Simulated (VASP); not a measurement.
# ScAl7N8 (Fmm2) in VASP: single point with PBEsol

Aim: the single point of ScAl7N8 with PBEsol.

Program: VASP 6.6.1. These are calculated values, not measurements. Logs are shortened: lines on timing, memory, paths and dates and some standing lists are left out, and cuts for length are marked.

## (1) The cell of the first run

It takes space group Fmm2 (No. 42, orthorhombic). The conventional cell has a = 6.333 Å, b = 10.043 Å, c = 10.970 Å, α = 90.00°, β = 90.00°, γ = 90.00°. Sc (site symmetry mm2) has 3 N at 1.83 Å within 2.4 Å. Within 2.4 Å of Al (site symmetry m) lie 3 N at 1.83 Å. Within 2.4 Å of Al (site symmetry mm2) lie 3 N at 1.83 Å. Within 2.4 Å of Al (site symmetry 2) lie 3 N at 1.83 Å. Al (site symmetry m) has 3 N at 1.83 Å within 2.4 Å. N (site symmetry m) has 3 Al at 1.83 Å within 2.4 Å. Within 2.4 Å of N (site symmetry 2) lie 3 Al at 1.83 Å. N (site symmetry m) has 1 Sc at 1.83 Å and 2 Al at 1.83 Å within 2.4 Å.

## (2) Single point, PBEsol

File INCAR:

```
SYSTEM = ScAl7N8
ALGO     = Normal         ! electronic algorithm
EDIFF    = 1E-6           ! SCF threshold, eV
ENCUT    = 600            ! plane-wave cutoff, eV
GGA      = PS             ! functional
GGA_COMPAT= .FALSE.      
ISIF     = 2              ! what is computed and relaxed
ISMEAR   = 0              ! smearing method
LASPH    = .TRUE.         ! aspherical terms in the spheres
LCHARG   = .FALSE.        ! write CHGCAR
LREAL    = .FALSE.        ! projectors in reciprocal space
LWAVE    = .FALSE.        ! write WAVECAR
NBANDS   = 50             ! bands
NELM     = 120            ! most SCF steps
PREC     = Accurate       ! precision mode
SIGMA    = 0.1            ! smearing width, eV
```

File KPOINTS:

```
k-points
0
G
  4 4 4
  0 0 0
```

File POSCAR:

```
ScAl7N8
1.0
    3.1667500000      0.0000000000      5.0217500000
    3.1667500000      0.0000000000     -5.0217500000
   -3.1667500000      5.4849718949      0.0000000000
Sc Al N
1 7 8
Direct
    0.1666666700      0.1666666700      0.3333333300
    0.1666666700      0.1666666700      0.8333333300
    0.6666666700      0.6666666700      0.3333333300
    0.6666666700      0.6666666700      0.8333333300
    0.0833333300      0.5833333300      0.1666666700
    0.5833333300      0.0833333300      0.1666666700
    0.0833333300      0.5833333300      0.6666666700
    0.5833333300      0.0833333300      0.6666666700
    0.4166666700      0.9166666700      0.3333333300
    0.9166666700      0.4166666700      0.3333333300
    0.4166666700      0.9166666700      0.8333333300
    0.9166666700      0.4166666700      0.8333333300
    0.3333333300      0.3333333300      0.1666666700
    0.3333333300      0.3333333300      0.6666666700
    0.8333333300      0.8333333300      0.1666666700
    0.8333333300      0.8333333300      0.6666666700
```

Potentials or basis: VASP PAW PBE potentials, release 64 (Sc_sv, Al, N).

The run is started by

```bash
$ cat potpaw_PBE.64/Sc_sv/POTCAR potpaw_PBE.64/Al/POTCAR potpaw_PBE.64/N/POTCAR > POTCAR
$ mpirun -np 1 vasp_std > vasp.out
```

OUTCAR:

```text
SYSTEM = ScAl7N8
   EDIFF = 1E-6
   ENCUT = 600
   GGA = PS
   ISIF = 2
   ISMEAR = 0
   LASPH = .TRUE.
   LREAL = .FALSE.
   NELM = 120
   PREC = Accurate

 ion  position               nearest neighbor table
   1  0.167  0.167  0.333-  13 1.83  15 1.83  14 1.83  10 2.51   9 2.51   6 3.11   5 3.11   5 3.11
                             6 3.11   8 3.11   7 3.11   3 3.17   3 3.17   4 3.17   2 3.17   2 3.17
   2  0.167  0.167  0.833-  14 1.83  16 1.83  13 1.83  12 2.51  11 2.51   8 3.11   7 3.11   7 3.11
                             8 3.11   6 3.11   5 3.11   4 3.17   4 3.17   1 3.17   3 3.17   1 3.17
   3  0.667  0.667  0.333-  15 1.83  13 1.83  16 1.83  10 2.51   9 2.51   6 3.11   5 3.11   6 3.11
                             5 3.11   8 3.11   7 3.11   1 3.17   1 3.17   4 3.17   2 3.17   4 3.17
   4  0.667  0.667  0.833-  16 1.83  14 1.83  15 1.83  12 2.51  11 2.51   8 3.11   7 3.11   8 3.11
                             7 3.11   6 3.11   5 3.11   2 3.17   2 3.17   3 3.17   1 3.17   3 3.17
   5  0.083  0.583  0.167-  10 1.83   9 1.83  12 1.83  13 2.51  15 2.51   3 3.11   1 3.11   1 3.11
                             3 3.11   4 3.11   2 3.11   6 3.17   6 3.17   7 3.17   7 3.17   8 3.17
   6  0.583  0.083  0.167-   9 1.83  10 1.83  11 1.83  13 2.51  15 2.51   3 3.11   1 3.11   3 3.11
                             1 3.11   4 3.11   2 3.11   5 3.17   5 3.17   7 3.17   8 3.17   8 3.17
   7  0.083  0.583  0.667-  12 1.83  11 1.83  10 1.83  14 2.51  16 2.51   4 3.11   2 3.11   2 3.11
                             4 3.11   1 3.11   3 3.11   8 3.17   8 3.17   6 3.17   5 3.17   5 3.17
   8  0.583  0.083  0.667-  11 1.83  12 1.83   9 1.83  14 2.51  16 2.51   4 3.11   2 3.11   4 3.11
                             2 3.11   1 3.11   3 3.11   7 3.17   7 3.17   6 3.17   6 3.17   5 3.17
   9  0.417  0.917  0.333-   6 1.83   5 1.83   8 1.83   3 2.51   1 2.51
  10  0.917  0.417  0.333-   5 1.83   6 1.83   7 1.83   3 2.51   1 2.51
  11  0.417  0.917  0.833-   8 1.83   7 1.83   6 1.83   4 2.51   2 2.51
  12  0.917  0.417  0.833-   7 1.83   8 1.83   5 1.83   4 2.51   2 2.51
  13  0.333  0.333  0.167-   1 1.83   3 1.83   2 1.83   5 2.51   6 2.51
  14  0.333  0.333  0.667-   2 1.83   4 1.83   1 1.83   7 2.51   8 2.51
  15  0.833  0.833  0.167-   3 1.83   1 1.83   4 1.83   5 2.51   6 2.51
  16  0.833  0.833  0.667-   4 1.83   2 1.83   3 1.83   7 2.51   8 2.51

  LATTYP: Found a face centered orthorhombic cell.
 ALAT       =     6.3335000000
 B/A-ratio  =     1.5857740586
 C/A-ratio  =     1.7320508076

  Lattice vectors:

 A1 = (   0.0000000000,   5.4849718949,  -5.0217500000)
 A2 = (   3.1667500000,   5.4849718949,   0.0000000000)
 A3 = (   3.1667500000,   0.0000000000,  -5.0217500000)

Analysis of symmetry for initial positions (statically):
=====================================================================
 Subroutine PRICEL returns:
 Original cell was already a primitive cell.

 Routine SETGRP: Setting up the symmetry group for a
 face centered orthorhombic supercell.

 Subroutine GETGRP returns: Found  4 space group operations
 (whereof  4 operations were pure point group operations)
 out of a pool of  8 trial point group operations.

The static configuration has the point symmetry C_2v.

Analysis of symmetry for dynamics (positions and initial velocities):
=====================================================================
 Subroutine PRICEL returns:
 Original cell was already a primitive cell.

 Routine SETGRP: Setting up the symmetry group for a
 face centered orthorhombic supercell.

 Subroutine GETGRP returns: Found  4 space group operations
 (whereof  4 operations were pure point group operations)
 out of a pool of  8 trial point group operations.

The dynamic configuration has the point symmetry C_2v.

 Subroutine INISYM returns: Found  4 space group operations
 (whereof  4 operations are pure point group operations),
 and found     1 'primitive' translations

----------------------------------------------------------------------------------------

                                     Primitive cell

  volume of cell :     174.4509

  direct lattice vectors                    reciprocal lattice vectors
     3.166750000  0.000000000  5.021750000     0.157890582  0.091158170  0.099566884
     3.166750000  0.000000000 -5.021750000     0.157890582  0.091158170 -0.099566884
    -3.166750000  5.484971895  0.000000000     0.000000000  0.182316340  0.000000000

  length of vectors
     5.936857639  5.936857639  6.333500000     0.207732550  0.207732550  0.182316340

  position of ions in fractional coordinates (direct lattice)
     0.166666670  0.166666670  0.333333330
     0.166666670  0.166666670  0.833333330
     0.666666670  0.666666670  0.333333330
[... 44 lines left out ...]
     0.039472645  0.022789542  0.024891721     0.250000000 -0.000000000  0.000000000
     0.039472645  0.022789542 -0.024891721    -0.000000000  0.250000000  0.000000000
     0.000000000  0.045579085  0.000000000     0.000000000  0.000000000  0.250000000

  Length of vectors
     0.051933137  0.051933137  0.045579085

  Shift w.r.t. Gamma in fractional coordinates (k-lattice)
     0.000000000  0.000000000  0.000000000

 Subroutine IBZKPT returns following result:
 ===========================================

 Found     18 irreducible k-points:

 Following reciprocal coordinates:
            Coordinates               Weight
  0.000000  0.000000  0.000000      1.000000
  0.250000  0.000000  0.000000      8.000000
  0.500000  0.000000  0.000000      4.000000
  0.250000  0.250000  0.000000      4.000000
  0.500000  0.250000  0.000000      8.000000
 -0.250000  0.250000  0.000000      2.000000
[... 10 lines left out ...]
 -0.250000  0.250000  0.500000      2.000000
  0.500000  0.500000  0.500000      1.000000
   k-points           NKPTS =     18   k-points in BZ     NKDIM =     18   number of bands    NBANDS=     50
   number of dos      NEDOS =    301   number of ions     NIONS =     16
   total plane-waves  NPLWV = 124416
   dimension x,y,z NGX =    48 NGY =   48 NGZ =   54
   dimension x,y,z NGXF=    96 NGYF=   96 NGZF=  108
   ions per type =               1   7   8
   NGX,Y,Z   is equivalent  to a cutoff of  13.44, 13.44, 14.17 a.u.
   NGXF,Y,Z  is equivalent  to a cutoff of  26.88, 26.88, 28.35 a.u.
 SYSTEM =  ScAl7N8
   PREC   = accura    normal or accurate (medium, high low for compatibility)
   ISTART =      0    job   : 0-new  1-cont  2-samecut
   ICHARG =      2    charge: 1-file 2-atom 10-const
   ISPIN  =      1    spin polarized calculation?
   LNONCOLLINEAR =      F non collinear calculations
   LSORBIT =      F    spin-orbit coupling
   LASPH  =      T    aspherical Exc in radial PAW
   ENCUT  =  600.0 eV  44.10 Ry    6.64 a.u.  11.86 11.86 12.65*2*pi/ulx,y,z
   NELM   =    120;   NELMIN=  2; NELMDL= -5     # of ELM steps
   EDIFF  = 0.1E-05   stopping-criterion for ELM
   LREAL  =      F    real-space projection
   EDIFFG = 0.1E-04   stopping-criterion for IOM
   NSW    =      0    number of steps for IOM
   IBRION =     -1    ionic relax: 0-MD 1-quasi-New 2-CG
   NFREE  =      0    steps in history (QN), initial steepest desc. (CG)
   ISIF   =      2    stress and relaxation
   ISYM   =      2    0-nonsym 1-usesym 2-fastsym
   POTIM  = 0.5000    time-step for ionic-motion
   TEBEG  =    0.0;   TEEND  =   0.0 temperature during run
   PSTRESS=    0.0 pullay stress
   NELECT =      72.0000    total number of electrons
   NUPDOWN=      -1.0000    fix difference up-down
   EMIN   =  10.00;   EMAX   =-10.00  energy-range for DOS
   EFERMI =   0.00;   METHOD = LEGACY
   ISMEAR =     0;   SIGMA  =   0.10  broadening in eV -4-tet -1-fermi 0-gaus
   EFERMI_NEDOS =   21; number of points for ismear=-14 and -15
   IALGO  =     38    algorithm
   IMIX   =      4    mixing-type and parameters
     AMIX     =   0.40;   BMIX     =  1.00
     AMIX_MAG =   1.60;   BMIX_MAG =  1.00
  volume/ion in A,a.u.               =      10.90        73.58
  Fermi-wavevector in a.u.,A,eV,Ry     =   1.218881  2.303351 20.213773  1.485670
  Thomas-Fermi vector in A             =   2.354152
   LORBIT       =      0    0 simple, 1 ext, 2 COOP (PROOUT), +10 PAW based schemes
   GGA     = PS    functional components
   LHFCALC =     F    Hartree Fock is set to
   AEXX    =    0.0000 exact exchange contribution
   IVDW    =     0    specifies the selected vdW correction
   LEPSILON=     F    determine dielectric tensor
   LRPA    =     F    only Hartree local field effects (RPA)
 non-spin polarized calculation
 Gauss-broadening in eV      SIGMA  =   0.10
  energy-cutoff  :      600.00
  volume of cell :      174.45
 maximum number of plane-waves:      5860
   NGX = 23   NGY = 23   NGZ = 25

 number of electron      71.9999998 magnetization

 Free energy of the ion-electron system (eV)
  ---------------------------------------------------
  ext. energy  EPLUGINS =         0.00000000
  ---------------------------------------------------
  free energy    TOTEN  =      -123.07341484 eV

  energy without entropy =     -123.07341484  energy(sigma->0) =     -123.07341484

 E-fermi :   7.2296     XC(G=0): -11.0499

 val. band max:        6.6730767517   @ k =   0.0000   0.0000   0.0000
 cond. band min:       8.9759232981   @ k =   0.0000   0.0000   0.0000
 fundamental gap:      2.3028465463
 Fermi energy:         7.2296212124

 k-point     1 :       0.0000    0.0000    0.0000
  band No.  band energies     occupation
      1     -39.7448      2.00000
      2     -19.0596      2.00000
      3     -19.0587      2.00000
      4     -18.6545      2.00000
      5      -9.2807      2.00000
      6      -7.5755      2.00000
[... 907 lines left out ...]
     47      13.7128      0.00000
     48      14.0305      0.00000
 [bands above 48 left out]

------------------------ aborting loop because EDIFF is reached ----------------------------------------

  FORCE on cell =-STRESS in cart. coord.  units (eV):
  Direction    XX          YY          ZZ          XY          YZ          ZX
  --------------------------------------------------------------------------------------
  -------------------------------------------------------------------------------------
  Total       21.5331884     21.4878001    -15.1095337      0.0000000      0.0000000      0.0000000
  in kB      197.7632787    197.3464268   -138.7676948      0.0000000      0.0000000      0.0000000
  external PRESSURE =      85.4473369 kB  Pullay stress =       0.0000000 kB

 VOLUME and BASIS-vectors are now :
 -----------------------------------------------------------------------------
  energy-cutoff  :      600.00
  volume of cell :      174.45
      direct lattice vectors                 reciprocal lattice vectors
     3.166750000  0.000000000  5.021750000     0.157890582  0.091158170  0.099566884
     3.166750000  0.000000000 -5.021750000     0.157890582  0.091158170 -0.099566884
    -3.166750000  5.484971895  0.000000000     0.000000000  0.182316340  0.000000000

 POSITION                                       TOTAL-FORCE (eV/Angst)
 -----------------------------------------------------------------------------------
      0.00000      1.82832      0.00000         0.000000      0.024029      0.000000
     -1.58337      4.57081      0.00000         0.372595      0.203511      0.000000
      3.16675      1.82832      0.00000         0.000000     -0.419055      0.000000
      1.58338      4.57081      0.00000        -0.372595      0.203511      0.000000
      1.58337      0.91416     -2.51087         0.000000     -0.112977      0.000000
      1.58337      0.91416      2.51087         0.000000     -0.112977      0.000000
[... 8 lines left out ...]
      4.75012      0.91416      0.00000        -4.094326     -2.338151      0.000000
      3.16675      3.65665      0.00000         0.000000     -0.023379      0.000000
 -----------------------------------------------------------------------------------
    total drift:                               -0.000044      0.000032      0.000000

  FREE ENERGIE OF THE ION-ELECTRON SYSTEM (eV)
  ---------------------------------------------------
  free  energy   TOTEN  =      -123.0734148425 eV

  energy  without entropy=     -123.0734148425  energy(sigma->0) =     -123.07341484
```

Run time: 4.8 min. Hardware: 1 thread of Intel Xeon (Emerald Rapids), shared host; peak memory 0.44 GiB.

What came out:

```
Free energy            : -123.0734 eV
Pressure               : 8.5 GPa
Largest force          : 4.715 eV/Å
Band gap on the k mesh : 2.30 eV
```

Forces in eV/Å, atoms in the order of the input:
```
Sc   0.000  0.024  0.000
Al   0.373  0.204  0.000
Al   0.000 -0.419  0.000
Al  -0.373  0.204  0.000
Al   0.000 -0.113  0.000
Al   0.000 -0.113  0.000
Al   0.000  0.113 -0.041
Al   0.000  0.113  0.041
N    0.000  0.005  0.007
N    0.000  0.005 -0.007
N    0.000 -0.007  0.000
N    0.000 -0.007  0.000
N    4.094 -2.338  0.000
N    0.000  4.691  0.000
N   -4.094 -2.338  0.000
N    0.000 -0.023  0.000
```

Stress tensor (GPa, compression positive):
```
 19.78   0.00   0.00
  0.00  19.73   0.00
  0.00   0.00 -13.88
```

Levels at points of the mesh, in eV from the valence-band top:
```tsv
k point	band 32	band 33	band 34	band 35	band 36	band 37	band 38	band 39	band 40	band 41
(0.00, 0.00, 0.00)	-2.08	-1.92	-1.63	-1.27	0.00	2.30	3.51	3.86	4.03	4.16
(0.50, 0.00, 0.00)	-1.73	-1.49	-1.26	-1.22	-1.09	3.79	4.39	4.46	4.68	4.99
(0.50, 0.50, 0.00)	-2.25	-2.16	-2.00	-1.64	-1.36	3.81	3.91	4.39	4.51	4.79
(0.00, 0.00, 0.50)	-1.67	-1.59	-1.20	-0.78	-0.63	3.93	4.40	4.58	4.58	4.68
(0.50, 0.50, 0.50)	-2.18	-2.02	-1.98	-1.70	-1.26	3.74	4.21	4.51	5.22	5.31
```

Caveat: the stress differs along the axes, from -14 to 20 GPa; the PAW data sets were made with another functional, which shifts forces and pressure a little.
